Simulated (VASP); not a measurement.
# C (Fd-3m) in VASP: notebook

The runs below take C through single point, with PBE.

Everything below comes from runs of VASP 6.6.1. Logs are shortened: lines on timing, memory, paths and dates and some standing lists are left out, and cuts for length are marked.

### Step 1. The cell of the first run

Symmetry: Fd-3m, No. 227, cubic system. Conventional cell: a = 3.561 Å, b = 3.561 Å, c = 3.561 Å, α = 90.00°, β = 90.00°, γ = 90.00°. Within 2.1 Å of C (site symmetry -43m) lie 4 C at 1.54 Å.

### Step 2. Single point, PBE

Input file INCAR:

```
  ALGO = Normal
  EDIFF = 1E-6
  ENCUT = 600
  GGA = PE
  GGA_COMPAT = F
  ISIF = 2
  ISMEAR = 0
  LASPH = T
  LCHARG = F
  LREAL = F
  LWAVE = F
  NBANDS = 11
  NELM = 120
  PREC = Accurate
  SIGMA = 0.02
```

Input file KPOINTS:

```
k-points
0
Gamma
  12 12 12
```

Input file POSCAR:

```
C
1.0
    0.0000000000      1.7803670897      1.7803670897
    1.7803670897      0.0000000000      1.7803670897
    1.7803670897      1.7803670897      0.0000000000
C
2
Direct
    0.0000000000      0.0000000000      0.0000000000
    0.2500000000      0.2500000000      0.2500000000
```

Potentials or basis: VASP PAW PBE potentials, release 64 (C).

On the command line:

```bash
cat potpaw_PBE.64/C/POTCAR > POTCAR
mpirun -np 1 vasp_std > vasp.out
```

OUTCAR:

```text
EDIFF = 1E-6
   ENCUT = 600
   GGA = PE
   ISIF = 2
   ISMEAR = 0
   LASPH = T
   LREAL = F
   NELM = 120
   PREC = Accurate

 ion  position               nearest neighbor table
   1  0.000  0.000  0.000-   2 1.54   2 1.54   2 1.54   2 1.54
   2  0.250  0.250  0.250-   1 1.54   1 1.54   1 1.54   1 1.54

  LATTYP: Found a face centered cubic cell.
 ALAT       =     3.5607341794

  Lattice vectors:

 A1 = (   0.0000000000,   1.7803670897,   1.7803670897)
 A2 = (   1.7803670897,   0.0000000000,   1.7803670897)
 A3 = (   1.7803670897,   1.7803670897,   0.0000000000)

Analysis of symmetry for initial positions (statically):
=====================================================================
 Subroutine PRICEL returns:
 Original cell was already a primitive cell.

 Routine SETGRP: Setting up the symmetry group for a
 face centered cubic supercell.

 Subroutine GETGRP returns: Found 48 space group operations
 (whereof 24 operations were pure point group operations)
 out of a pool of 48 trial point group operations.

The static configuration has the point symmetry T_d .
 The point group associated with its full space group is O_h .

Analysis of symmetry for dynamics (positions and initial velocities):
=====================================================================
 Subroutine PRICEL returns:
 Original cell was already a primitive cell.

 Routine SETGRP: Setting up the symmetry group for a
 face centered cubic supercell.

 Subroutine GETGRP returns: Found 48 space group operations
 (whereof 24 operations were pure point group operations)
 out of a pool of 48 trial point group operations.

The dynamic configuration has the point symmetry T_d .
 The point group associated with its full space group is O_h .

 Subroutine INISYM returns: Found 48 space group operations
 (whereof 24 operations are pure point group operations),
 and found     1 'primitive' translations

----------------------------------------------------------------------------------------

                                     Primitive cell

  volume of cell :      11.2865

  direct lattice vectors                    reciprocal lattice vectors
     0.000000000  1.780367090  1.780367090    -0.280840959  0.280840959  0.280840959
     1.780367090  0.000000000  1.780367090     0.280840959 -0.280840959  0.280840959
     1.780367090  1.780367090  0.000000000     0.280840959  0.280840959 -0.280840959

  length of vectors
     2.517819284  2.517819284  2.517819284     0.486430809  0.486430809  0.486430809

  position of ions in fractional coordinates (direct lattice)
     0.000000000  0.000000000  0.000000000
     0.250000000  0.250000000  0.250000000
[... 87 lines left out ...]
   PSTRESS=    0.0 pullay stress
   NELECT =       8.0000    total number of electrons
   NUPDOWN=      -1.0000    fix difference up-down
   EMIN   =  10.00;   EMAX   =-10.00  energy-range for DOS
   EFERMI =   0.00;   METHOD = LEGACY
   ISMEAR =     0;   SIGMA  =   0.02  broadening in eV -4-tet -1-fermi 0-gaus
   EFERMI_NEDOS =   21; number of points for ismear=-14 and -15
   IALGO  =     38    algorithm
   IMIX   =      4    mixing-type and parameters
     AMIX     =   0.40;   BMIX     =  1.00
     AMIX_MAG =   1.60;   BMIX_MAG =  1.00
  volume/ion in A,a.u.               =       5.64        38.08
  Fermi-wavevector in a.u.,A,eV,Ry     =   1.459661  2.758359 28.988703  2.130610
  Thomas-Fermi vector in A             =   2.576202
   LORBIT       =      0    0 simple, 1 ext, 2 COOP (PROOUT), +10 PAW based schemes
   GGA     = PE    functional components
   LHFCALC =     F    Hartree Fock is set to
   AEXX    =    0.0000 exact exchange contribution
   IVDW    =     0    specifies the selected vdW correction
   LEPSILON=     F    determine dielectric tensor
   LRPA    =     F    only Hartree local field effects (RPA)
 non-spin polarized calculation
 Gauss-broadening in eV      SIGMA  =   0.02
  energy-cutoff  :      600.00
  volume of cell :       11.29
 maximum number of plane-waves:       388
   NGX =  9   NGY =  9   NGZ =  9

 number of electron       7.9999999 magnetization

 Free energy of the ion-electron system (eV)
  ---------------------------------------------------
  ext. energy  EPLUGINS =         0.00000000
  ---------------------------------------------------
  free energy    TOTEN  =       -18.18875104 eV

  energy without entropy =      -18.18875104  energy(sigma->0) =      -18.18875104

 E-fermi :   9.8953     XC(G=0): -13.2761

 val. band max:        9.8017873470   @ k =   0.0000   0.0000   0.0000
 cond. band min:      13.9667734064   @ k =   0.3333   0.3333   0.0000
 fundamental gap:      4.1649860594
 Fermi energy:         9.8953141840

 k-point     1 :       0.0000    0.0000    0.0000
  band No.  band energies     occupation
      1     -11.7427      2.00000
      2       9.8018      2.00000
      3       9.8018      2.00000
      4       9.8018      2.00000
      5      15.4060      0.00000
      6      15.4060      0.00000
      7      15.4060      0.00000
      8      23.2492      0.00000
      9      29.1616      0.00000
     10      36.3935      0.00000
     11      36.3935      0.00000
[... 309 lines left out ...]
 k-point    24 :      -0.4167    0.1667    0.0000
  band No.  band energies     occupation
      1      -5.5322      2.00000
      2      -2.7768      2.00000
      3       4.3066      2.00000
      4       6.1966      2.00000
      5      17.3597      0.00000
      6      20.0644      0.00000
      7      21.0718      0.00000
      8      25.3009      0.00000
      9      29.3043      0.00000
     10      34.0444      0.00000
     11      34.4632      0.00000

 [... further k-points ...]

------------------------ aborting loop because EDIFF is reached ----------------------------------------

  FORCE on cell =-STRESS in cart. coord.  units (eV):
  Direction    XX          YY          ZZ          XY          YZ          ZX
  --------------------------------------------------------------------------------------
  -------------------------------------------------------------------------------------
  Total        0.2841805      0.2841805      0.2841805      0.0000000      0.0000000      0.0000000
  in kB       40.3409569     40.3409569     40.3409569      0.0000000      0.0000000      0.0000000
  external PRESSURE =      40.3409569 kB  Pullay stress =       0.0000000 kB

 VOLUME and BASIS-vectors are now :
 -----------------------------------------------------------------------------
  energy-cutoff  :      600.00
  volume of cell :       11.29
      direct lattice vectors                 reciprocal lattice vectors
     0.000000000  1.780367090  1.780367090    -0.280840959  0.280840959  0.280840959
     1.780367090  0.000000000  1.780367090     0.280840959 -0.280840959  0.280840959
     1.780367090  1.780367090  0.000000000     0.280840959  0.280840959 -0.280840959

 POSITION                                       TOTAL-FORCE (eV/Angst)
 -----------------------------------------------------------------------------------
      0.00000      0.00000      0.00000        -0.000000      0.000000     -0.000000
      0.89018      0.89018      0.89018         0.000000     -0.000000      0.000000
 -----------------------------------------------------------------------------------
    total drift:                                0.000000      0.000000      0.000000

  FREE ENERGIE OF THE ION-ELECTRON SYSTEM (eV)
  ---------------------------------------------------
  free  energy   TOTEN  =       -18.1887510450 eV

  energy  without entropy=      -18.1887510450  energy(sigma->0) =      -18.18875104
```

It took 10 s on 1 thread of Intel Xeon 8481C, shared host; peak memory 0.12 GiB.

Results:

```
Free energy            : -18.1888 eV
Pressure               : 4.0 GPa
Band gap on the k mesh : 4.17 eV (least direct gap 5.60 eV)
```

Levels at points of the mesh, in eV from the valence-band top:
| k point | band 1 | band 2 | band 3 | band 4 | band 5 | band 6 | band 7 | band 8 | band 9 |
| --- | --- | --- | --- | --- | --- | --- | --- | --- | --- |
| (0.00, 0.00, 0.00) | -21.54 | 0.00 | 0.00 | 0.00 | 5.60 | 5.60 | 5.60 | 13.45 | 19.36 |
| (0.50, 0.00, 0.00) | -15.74 | -13.43 | -2.81 | -2.81 | 8.48 | 8.48 | 8.92 | 15.74 | 21.96 |
| (0.50, 0.50, 0.00) | -12.80 | -12.80 | -6.33 | -6.33 | 4.77 | 4.77 | 16.88 | 16.88 | 23.32 |

Caveat: the cell stands under pressure.

### Step 3. Single point, PBE

This run uses another cell than the first one, of 5.59 Å³/atom.

Input file INCAR:

```
PREC = Accurate
ENCUT = 600
EDIFF = 1E-6
ISMEAR = 0
SIGMA = 0.02
LREAL = F
LASPH = T
NELM = 120
ALGO = Normal
ISIF = 2
LWAVE = F
LCHARG = F
GGA = PE
NBANDS = 11
GGA_COMPAT = F
```

Input file KPOINTS:

```
regular mesh
0
Gamma
  18 18 18
```

Input file POSCAR:

```
C
1.0
    0.0000000000      1.7751567119      1.7751567119
    1.7751567119      0.0000000000      1.7751567119
    1.7751567119      1.7751567119      0.0000000000
C
2
Direct
    0.0000000000      0.0000000000      0.0000000000
    0.2500000000      0.2500000000      0.2500000000
```

Potentials or basis: VASP PAW PBE potentials, release 64 (C).

On the command line:

```bash
cat potpaw_PBE.64/C/POTCAR > POTCAR
mpirun -np 1 vasp_std > vasp.out
```

Run time: 18 s. Hardware: 1 thread of Intel Xeon 8481C, shared host; peak memory 0.14 GiB.

It converged, with:

```yaml
Free_energy: -18.1846 eV
Pressure: 8.1 GPa
Band_gap_on_the_k_mesh: 4.18 eV (least direct gap 5.63 eV)
```

Levels at points of the mesh, in eV from the valence-band top:
```tsv
k point	band 1	band 2	band 3	band 4	band 5	band 6	band 7	band 8
(0.00, 0.00, 0.00)	-21.66	0.00	0.00	0.00	5.63	5.63	5.63	13.65
(0.50, 0.00, 0.00)	-15.81	-13.53	-2.84	-2.84	8.52	8.52	9.04	15.82
(0.50, 0.50, 0.00)	-12.86	-12.86	-6.38	-6.38	4.79	4.79	17.02	17.02
```

Caveat: the cell stands under pressure.
